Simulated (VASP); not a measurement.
Here is a VASP 6.6.1 calculation.

The input INCAR:

```
SYSTEM = YTl4P
PREC     = Accurate       ! precision mode
ENCUT    = 500            ! plane-wave cutoff, eV
EDIFF    = 1E-6           ! SCF threshold, eV
ISMEAR   = 0              ! smearing method
SIGMA    = 0.2            ! smearing width, eV
LREAL    = .False.        ! projectors in reciprocal space
LASPH    = .True.         ! aspherical terms in the spheres
NELM     = 120            ! most SCF steps
ALGO     = Normal         ! electronic algorithm
ISIF     = 2              ! what is computed and relaxed
LWAVE    = .False.        ! write WAVECAR
LCHARG   = .False.        ! write CHGCAR
GGA      = PE             ! functional
NBANDS   = 43             ! bands
GGA_COMPAT= .False.
```

Contents of KPOINTS:

```
regular mesh
0
Gamma
  3 3 3
  0 0 0
```

POSCAR

```
YTl4P
1.0
    6.2982069151      0.0000000000      0.0000000000
   -3.1491034575      5.4544071868      0.0000000000
    0.0000000000      0.0000000000      5.1126830450
Y Tl P
1 4 1
Direct
    0.6666666667      0.3333333333      0.0000000000
    0.0000000000      0.0000000000      0.0000000000
    0.1692292249      0.8307707751      0.5000000000
    0.1692292249      0.3384584499      0.5000000000
    0.6615415501      0.8307707751      0.5000000000
    0.3333333333      0.6666666667      0.0000000000
```

Potentials or basis: VASP PAW PBE potentials, release 64 (Y_sv, Tl_d, P).

Run with:

```bash
$ cat potpaw_PBE.64/Y_sv/POTCAR potpaw_PBE.64/Tl_d/POTCAR potpaw_PBE.64/P/POTCAR > POTCAR
$ mpirun -np 1 vasp_std > vasp.out
```

(1) Predict the largest force.

(2) Estimate the pressure.

Results:

(1) 0.007 eV/Å.

(2) 0.0 GPa.

Caveat: the k points lie up to 0.41 Å⁻¹ apart, too coarse for converged energies and pressures of a metal.

Run time: the PBE single point behind this (6 atoms in its input) took 1.9 min on one MPI rank of Intel Xeon 8259CL. The host was shared with other jobs, which can slow a run.
